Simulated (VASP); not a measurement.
# KZnSe2O2 (R-3m) in VASP: single point with PBEsol

Aim: the single point of KZnSe2O2 with PBEsol.

All numbers are computed with VASP 6.6.1; they aren't measurements. Logs are shortened: lines on timing, memory, paths and dates and some standing lists are left out, and cuts for length are marked.

### Step 1. The cell of the first run

The structure is trigonal, space group R-3m (No. 166). Conventional cell: a = 4.377 Å, b = 4.377 Å, c = 19.694 Å, α = 90.00°, β = 90.00°, γ = 120.00°. Within 3.6 Å of Se (site symmetry 3m) lie 3 Zn at 2.57 Å and 3 Se at 2.68 Å and 1 K at 2.84 Å and 6 O at 2.97 to 3.52 Å. O (site symmetry 3m) has 1 Zn at 2.01 Å within 2.7 Å. Within 3.7 Å of K (site symmetry -3m) lie 6 O at 2.83 Å and 2 Se at 2.84 Å. Zn (site symmetry -3m) has 2 O at 2.01 Å and 6 Se at 2.57 Å within 2.7 Å.

### Step 2. Single point, PBEsol

File POSCAR:

```
KZnSe2O2
1.0
    1.3614970000     -4.1593450000      0.0000000000
    0.0000000000      2.3025030000     -3.7218710000
    5.6726260000      4.1593450000      0.0000000000
Se O K Zn
2 2 1 1
Direct
    0.3560000000      0.6440000000      0.0680000000
    0.6440000000      0.3560000000      0.9320000000
    0.1020000000      0.8980000000      0.3060000000
    0.8980000000      0.1020000000      0.6940000000
    0.5000000000      0.5000000000      0.5000000000
    0.0000000000      0.0000000000      0.0000000000
```

File INCAR.step1:

```
PREC = Accurate
ENCUT = 520
EDIFF = 1E-7
ISMEAR = 0
SIGMA = 0.1268
LREAL = False
LASPH = True
NELM = 60
ALGO = Normal
ISIF = 2
LWAVE = False
LCHARG = True
GGA = PS
NBANDS = 32
```

File KPOINTS.step1:

```
Automatic mesh
0
Gamma
  9 9 9
```

File INCAR.step2:

```
PREC = Accurate
ENCUT = 520
EDIFF = 1E-7
ISMEAR = -5
SIGMA = 0.1268
LREAL = False
LASPH = True
NELM = 60
ALGO = Normal
ISIF = 2
LWAVE = False
LCHARG = False
GGA = PS
LORBIT = 11
NBANDS = 32
NEDOS = 2001
ICHARG = 11
```

File KPOINTS.step2:

```
Automatic mesh
0
Gamma
  14 14 14
```

Potentials or basis: VASP PAW PBE potentials, release 64 (Se, O, K_sv, Zn).

On the command line:

```console
> cat potpaw_PBE.64/Se/POTCAR potpaw_PBE.64/O/POTCAR potpaw_PBE.64/K_sv/POTCAR potpaw_PBE.64/Zn/POTCAR > POTCAR
> cp INCAR.step1 INCAR
> cp KPOINTS.step1 KPOINTS
> mpirun -np 1 vasp_std > vasp.out
> cp INCAR.step2 INCAR
> cp KPOINTS.step2 KPOINTS
> mpirun -np 1 vasp_std > vasp.out
```

OUTCAR:

```text
PREC = Accurate
   ENCUT = 520
   EDIFF = 1E-7
   ISMEAR = -5
   LREAL = False
   LASPH = True
   NELM = 60
   ISIF = 2
   GGA = PS
   LORBIT = 11
   ICHARG = 11

 ion  position               nearest neighbor table
   1  0.356  0.644  0.068-   6 2.57   6 2.57   6 2.57   2 2.68   2 2.68   2 2.68   5 2.84
   2  0.644  0.356  0.932-   6 2.57   6 2.57   6 2.57   1 2.68   1 2.68   1 2.68   5 2.84
   3  0.102  0.898  0.306-   6 2.01   5 2.83   5 2.83   5 2.83
   4  0.898  0.102  0.694-   6 2.01   5 2.83   5 2.83   5 2.83
   5  0.500  0.500  0.500-   3 2.83   4 2.83   4 2.83   3 2.83   3 2.83   4 2.83   1 2.84   2 2.84

   6  0.000  0.000  0.000-   3 2.01   4 2.01   1 2.57   2 2.57   2 2.57   1 2.57   2 2.57   1 2.57

  LATTYP: Found a trigonal (rhomboedric) cell.
 ALAT       =     7.0341219558
 COS(alpha) =     0.8064440787

  Lattice vectors:

 A1 = (   5.6726260000,   1.8568420000,   3.7218710000)
 A2 = (   7.0341230000,   0.0000000000,   0.0000000000)
 A3 = (   5.6726260000,   4.1593450000,   0.0000000000)

Analysis of symmetry for initial positions (statically):
=====================================================================
 Subroutine PRICEL returns:
 Original cell was already a primitive cell.

 Routine SETGRP: Setting up the symmetry group for a
 trigonal (rhombohedral) supercell.

 Subroutine GETGRP returns: Found 12 space group operations
 (whereof 12 operations were pure point group operations)
 out of a pool of 12 trial point group operations.

The static configuration has the point symmetry D_3d.

Analysis of symmetry for dynamics (positions and initial velocities):
=====================================================================
 Subroutine PRICEL returns:
 Original cell was already a primitive cell.

 Routine SETGRP: Setting up the symmetry group for a
 trigonal (rhombohedral) supercell.

 Subroutine GETGRP returns: Found 12 space group operations
 (whereof 12 operations were pure point group operations)
 out of a pool of 12 trial point group operations.

The dynamic configuration has the point symmetry D_3d.

 Subroutine INISYM returns: Found 12 space group operations
 (whereof 12 operations are pure point group operations),
 and found     1 'primitive' translations

----------------------------------------------------------------------------------------

                                     Primitive cell

  volume of cell :     108.8921

  direct lattice vectors                    reciprocal lattice vectors
     1.361497000 -4.159345000  0.000000000     0.142164133 -0.193887249 -0.119946654
     0.000000000  2.302503000 -3.721871000     0.000000000  0.000000000 -0.268682069
     5.672626000  4.159345000  0.000000000     0.142164133  0.046535222  0.028788609

  length of vectors
     4.376508301  4.376510460  7.034119459     0.268682165  0.268682069  0.152331716

  position of ions in fractional coordinates (direct lattice)
     0.356000000  0.644000000  0.068000000
     0.644000000  0.356000000  0.932000000
     0.102000000  0.898000000  0.306000000
     0.898000000  0.102000000  0.694000000
     0.500000000  0.500000000  0.500000000
     0.000000000  0.000000000  0.000000000

  ion indices of the primitive-cell ions
   primitive index   ion index
                 1           1
                 2           2
                 3           3
                 4           4
                 5           5
                 6           6

----------------------------------------------------------------------------------------

 KPOINTS: Automatic mesh

Automatic generation of k-mesh.
 Grid dimensions read from file:
 generate k-points for:   14   14   14

 Generating k-lattice:

  Cartesian coordinates                     Fractional coordinates (reciprocal lattice)
     0.010154581 -0.013849089 -0.008567618     0.071428571  0.000000000  0.000000000
     0.000000000  0.000000000 -0.019191576     0.000000000  0.071428571  0.000000000
     0.010154581  0.003323944  0.002056329     0.000000000 -0.000000000  0.071428571

  Length of vectors
     0.019191583  0.019191576  0.010880837

  Shift w.r.t. Gamma in fractional coordinates (k-lattice)
     0.000000000  0.000000000  0.000000000

 TETIRR: Found   1372 inequivalent tetrahedra from    16464

 Subroutine IBZKPT returns following result:
 ===========================================

 Found    288 irreducible k-points:

 Following reciprocal coordinates:
            Coordinates               Weight
  0.000000  0.000000  0.000000      1.000000
  0.071429 -0.000000 -0.000000      6.000000
  0.142857 -0.000000 -0.000000      6.000000
  0.214286 -0.000000 -0.000000      6.000000
  0.285714 -0.000000 -0.000000      6.000000
  0.357143 -0.000000 -0.000000      6.000000
[... 16 lines left out ...]
  0.214286  0.142857 -0.000000     12.000000
  0.285714  0.142857 -0.000000     12.000000
 [... further k-points ...]
   k-points           NKPTS =    288   k-points in BZ     NKDIM =    288   number of bands    NBANDS=     32
   number of dos      NEDOS =   2001   number of ions     NIONS =      6
   total plane-waves  NPLWV =  69984
   dimension x,y,z NGX =    36 NGY =   36 NGZ =   54
   dimension x,y,z NGXF=    72 NGYF=   72 NGZF=  108
   ions per type =               2   2   1   1
   NGX,Y,Z   is equivalent  to a cutoff of  13.67, 13.67, 12.76 a.u.
   NGXF,Y,Z  is equivalent  to a cutoff of  27.35, 27.35, 25.52 a.u.
 SYSTEM =  unknown system
   PREC   = accura    normal or accurate (medium, high low for compatibility)
   ISTART =      0    job   : 0-new  1-cont  2-samecut
   ICHARG =     11    charge: 1-file 2-atom 10-const
   ISPIN  =      1    spin polarized calculation?
   LNONCOLLINEAR =      F non collinear calculations
   LSORBIT =      F    spin-orbit coupling
   LASPH  =      T    aspherical Exc in radial PAW
   ENCUT  =  520.0 eV  38.22 Ry    6.18 a.u.   8.14  8.14 13.08*2*pi/ulx,y,z
   NELM   =     60;   NELMIN=  2; NELMDL=  0     # of ELM steps
   EDIFF  = 0.1E-06   stopping-criterion for ELM
   LREAL  =      F    real-space projection
   EDIFFG = 0.1E-05   stopping-criterion for IOM
   NSW    =      0    number of steps for IOM
   IBRION =     -1    ionic relax: 0-MD 1-quasi-New 2-CG
   NFREE  =      0    steps in history (QN), initial steepest desc. (CG)
   ISIF   =      2    stress and relaxation
   ISYM   =      2    0-nonsym 1-usesym 2-fastsym
   POTIM  = 0.5000    time-step for ionic-motion
   TEBEG  =    0.0;   TEEND  =   0.0 temperature during run
   PSTRESS=    0.0 pullay stress
   NELECT =      45.0000    total number of electrons
   NUPDOWN=      -1.0000    fix difference up-down
   EMIN   =  10.00;   EMAX   =-10.00  energy-range for DOS
   EFERMI =   0.00;   METHOD = LEGACY
   ISMEAR =    -5;   SIGMA  =   0.13  broadening in eV -4-tet -1-fermi 0-gaus
   EFERMI_NEDOS =   21; number of points for ismear=-14 and -15
   IALGO  =     38    algorithm
   IMIX   =      4    mixing-type and parameters
     AMIX     =   0.40;   BMIX     =  1.00
     AMIX_MAG =   1.60;   BMIX_MAG =  1.00
  volume/ion in A,a.u.               =      18.15       122.47
  Fermi-wavevector in a.u.,A,eV,Ry     =   1.219402  2.304336 20.231066  1.486941
  Thomas-Fermi vector in A             =   2.354655
   LORBIT       =     11    0 simple, 1 ext, 2 COOP (PROOUT), +10 PAW based schemes
   GGA     = PS    functional components
   LHFCALC =     F    Hartree Fock is set to
   AEXX    =    0.0000 exact exchange contribution
   IVDW    =     0    specifies the selected vdW correction
   LEPSILON=     F    determine dielectric tensor
   LRPA    =     F    only Hartree local field effects (RPA)
 non-spin polarized calculation
 Fermi weights with tetrahedron method with Bloechl corrections
  energy-cutoff  :      520.00
  volume of cell :      108.89
 maximum number of plane-waves:      2951
 NGX is ok and might be reduce to    36

 number of electron      44.9999998 magnetization

 Free energy of the ion-electron system (eV)
  ---------------------------------------------------
  ext. energy  EPLUGINS =         0.00000000
  ---------------------------------------------------
  free energy    TOTEN  =       -21.47390387 eV

  energy without entropy =      -21.47390387  energy(sigma->0) =      -21.47390387

 E-fermi :   1.4415     XC(G=0):  -9.6745

 val. band max:        1.4308944306   @ k =   0.0714  -0.0000   0.2857
 cond. band min:       1.4198124064   @ k =   0.0714  -0.0000   0.3571
 fundamental gap:     -0.0110820242
 Fermi energy:         1.4414918011

 k-point     1 :       0.0000    0.0000    0.0000
  band No.  band energies     occupation
      1     -26.0313      2.00000
      2     -15.0923      2.00000
      3     -14.3528      2.00000
      4     -13.6987      2.00000
      5     -10.4384      2.00000
      6      -9.5218      2.00000
[... 24 lines left out ...]
     31      10.3788      0.00000
     32      11.5445      0.00000

 k-point     2 :       0.0714   -0.0000   -0.0000
  band No.  band energies     occupation
      1     -26.0308      2.00000
      2     -15.0655      2.00000
      3     -14.3487      2.00000
      4     -13.6904      2.00000
      5     -10.4788      2.00000
      6      -9.5238      2.00000
[... 24 lines left out ...]
     31      10.4153      0.00000
     32      11.4591      0.00000

 k-point     3 :       0.1429   -0.0000   -0.0000
  band No.  band energies     occupation
      1     -26.0292      2.00000
      2     -14.9897      2.00000
      3     -14.3377      2.00000
      4     -13.6623      2.00000
      5     -10.6058      2.00000
      6      -9.5293      2.00000
[... 24 lines left out ...]
     31      10.5189      0.00000
     32      11.2096      0.00000

 k-point     4 :       0.2143   -0.0000   -0.0000
  band No.  band energies     occupation
      1     -26.0270      2.00000
      2     -14.8786      2.00000
      3     -14.3214      2.00000
      4     -13.6044      2.00000
      5     -10.8293      2.00000
      6      -9.5372      2.00000
[... 24 lines left out ...]
     31      10.6715      0.00000
     32      10.9084      0.00000

 k-point     5 :       0.2857   -0.0000   -0.0000
  band No.  band energies     occupation
      1     -26.0245      2.00000
      2     -14.7561      2.00000
      3     -14.3028      2.00000
      4     -13.5015      2.00000
      5     -11.1401      2.00000
      6      -9.5792      2.00000
[... 584 lines left out ...]
     31      10.4739      0.00000
     32      11.3307      0.00000

 k-point    22 :       0.1429    0.1429   -0.0000
  band No.  band energies     occupation
      1     -26.0258      2.00000
      2     -14.8176      2.00000
      3     -14.3153      2.00000
      4     -13.5607      2.00000
      5     -10.9830      2.00000
      6      -9.5447      2.00000
[... 24 lines left out ...]
     31      10.7137      0.00000
     32      10.7352      0.00000

 k-point    23 :       0.2143    0.1429   -0.0000
  band No.  band energies     occupation
      1     -26.0236      2.00000
      2     -14.7084      2.00000
      3     -14.3015      2.00000
      4     -13.4416      2.00000
      5     -11.2884      2.00000
      6      -9.5982      2.00000
[... 24 lines left out ...]
     31      10.5202      0.00000
     32      10.8035      0.00000

 k-point    24 :       0.2857    0.1429   -0.0000
  band No.  band energies     occupation
      1     -26.0216      2.00000
      2     -14.6163      2.00000
      3     -14.2894      2.00000
      4     -13.2644      2.00000
      5     -11.6289      2.00000
      6      -9.6899      2.00000
[... 24 lines left out ...]
     31      10.3388      0.00000
     32      10.9350      0.00000

 [... further k-points ...]

------------------------ aborting loop because EDIFF is reached ----------------------------------------

  FORCE on cell =-STRESS in cart. coord.  units (eV):
  Direction    XX          YY          ZZ          XY          YZ          ZX
  --------------------------------------------------------------------------------------
  -------------------------------------------------------------------------------------
  Total       -0.3471859      2.7796082      3.0112397     -1.1463343     -0.2321346     -0.7091715
  in kB       -5.1082999     40.8976113     44.3057095    -16.8665269     -3.4154990    -10.4343561
  external PRESSURE =      26.6983403 kB  Pullay stress =       0.0000000 kB

 VOLUME and BASIS-vectors are now :
 -----------------------------------------------------------------------------
  energy-cutoff  :      520.00
  volume of cell :      108.89
      direct lattice vectors                 reciprocal lattice vectors
     1.361497000 -4.159345000  0.000000000     0.142164133 -0.193887249 -0.119946654
     0.000000000  2.302503000 -3.721871000     0.000000000  0.000000000 -0.268682069
     5.672626000  4.159345000  0.000000000     0.142164133  0.046535222  0.028788609

 POSITION                                       TOTAL-FORCE (eV/Angst)
 -----------------------------------------------------------------------------------
      0.87043      0.28492     -2.39688         0.282615      0.092509      0.057230
      6.16369      2.01758     -1.32499        -0.282615     -0.092509     -0.057230
      1.87470      2.91615     -3.34224        -2.086219     -0.682890     -0.422465
      5.15943     -0.61365     -0.37963         2.086219      0.682890      0.422465
      3.51706      1.15125     -1.86094         0.000000     -0.000000      0.000000
      0.00000      0.00000      0.00000        -0.000000     -0.000000      0.000000
 -----------------------------------------------------------------------------------
    total drift:                               -0.000000     -0.000000      0.000000

  FREE ENERGIE OF THE ION-ELECTRON SYSTEM (eV)
  ---------------------------------------------------
  free  energy   TOTEN  =       -21.4739038659 eV

  energy  without entropy=      -21.4739038659  energy(sigma->0) =      -21.47390387

 total charge

# of ion       s       p       d       tot
------------------------------------------
    1        1.546   2.113   0.069   3.728
    2        1.546   2.113   0.069   3.728
    3        1.585   3.201   0.000   4.786
    4        1.585   3.201   0.000   4.786
    5        1.963   5.582   0.046   7.591
    6        0.559   0.535   9.805  10.899
--------------------------------------------------
tot          8.782  16.745   9.989  35.517
```

Run time: 12 min. Hardware: 1 thread of AMD EPYC 9R45 (Zen 5), shared host; peak memory 0.97 GiB.

What came out:

- Valence electrons inside the program's atomic spheres: Se 3.73; O 4.79; K 7.59; Zn 10.90

Caveat: the PAW data sets were made with another functional, which shifts forces and pressure a little; an odd number of electrons without spin polarisation forces a metal; a magnetic or distorted state may lie lower.
